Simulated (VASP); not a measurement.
Set up this calculation in VASP 6.6.1, as the native input.

```
Task                   : single point
Functional             : r2SCAN
Potentials or basis    : VASP PAW PBE potentials, release 64 (Cu)
Cutoff                 : 660 eV
k mesh                 : 14 × 14 × 14
Occupations            : methfessel-paxton, width 0.1 eV
Spin                   : no spin polarisation
Dipole correction      : no
Further INCAR settings : ALGO = Normal; EDIFF = 1e-06; NBANDS = 12
```

Cu:

```
CELL_PARAMETERS angstrom
0.00000 1.78879 1.78879
1.78879 0.00000 1.78879
1.78879 1.78879 0.00000
ATOMIC_POSITIONS crystal
Cu 0.00000 0.00000 0.00000
```

One way to write it, as run:

POSCAR

```
Cu
1.0
    0.0000000000      1.7887916541      1.7887916541
    1.7887916541      0.0000000000      1.7887916541
    1.7887916541      1.7887916541      0.0000000000
Cu
1
Direct
    0.0000000000      0.0000000000      0.0000000000
```

INCAR.step1

```
PREC     = Accurate       # precision mode
ENCUT    = 660            # plane-wave cutoff, eV
ISMEAR   = 1              # smearing method
SIGMA    = 0.1            # smearing width, eV
LREAL    = False          # projectors in reciprocal space
LASPH    = True           # aspherical terms in the spheres
NELM     = 120            # most SCF steps
NBANDS   = 12             # bands
GGA      = PE             # functional
ALGO     = Normal         # electronic algorithm
EDIFF    = 1E-5           # SCF threshold, eV
LWAVE    = True           # write WAVECAR
LCHARG   = False          # write CHGCAR
GGA_COMPAT= False
```

INCAR.step2

```
PREC     = Accurate       # precision mode
ENCUT    = 660            # plane-wave cutoff, eV
EDIFF    = 1E-6           # SCF threshold, eV
ISMEAR   = 1              # smearing method
SIGMA    = 0.1            # smearing width, eV
LREAL    = False          # projectors in reciprocal space
LASPH    = True           # aspherical terms in the spheres
NELM     = 120            # most SCF steps
ALGO     = Normal         # electronic algorithm
ISIF     = 2              # what is computed and relaxed
LWAVE    = False          # write WAVECAR
LCHARG   = True           # write CHGCAR
METAGGA  = R2SCAN         # meta-GGA
LMIXTAU  = True         
LELF     = True           # ELF
LVHAR    = True         
NBANDS   = 12             # bands
ISTART   = 1            
GGA_COMPAT= False
```

KPOINTS

```
regular mesh
0
Gamma
  14 14 14
```

Potentials or basis: VASP PAW PBE potentials, release 64 (Cu).

Command:

```console
$ cat potpaw_PBE.64/Cu/POTCAR > POTCAR
$ cp INCAR.step1 INCAR
$ mpirun -np 1 vasp_std > vasp.out
$ cp INCAR.step2 INCAR
$ mpirun -np 1 vasp_std > vasp.out
```

It gave:

* Pressure: 0.4 GPa
* Band gap on the k mesh: zero (an odd number of electrons rules out a gap without spin polarisation)

Caveat: the PAW data sets were made with another functional, which shifts forces and pressure a little.

Run time: 99 s on 1 thread of Intel Xeon 8259CL (shared host), peak memory 0.16 GiB.
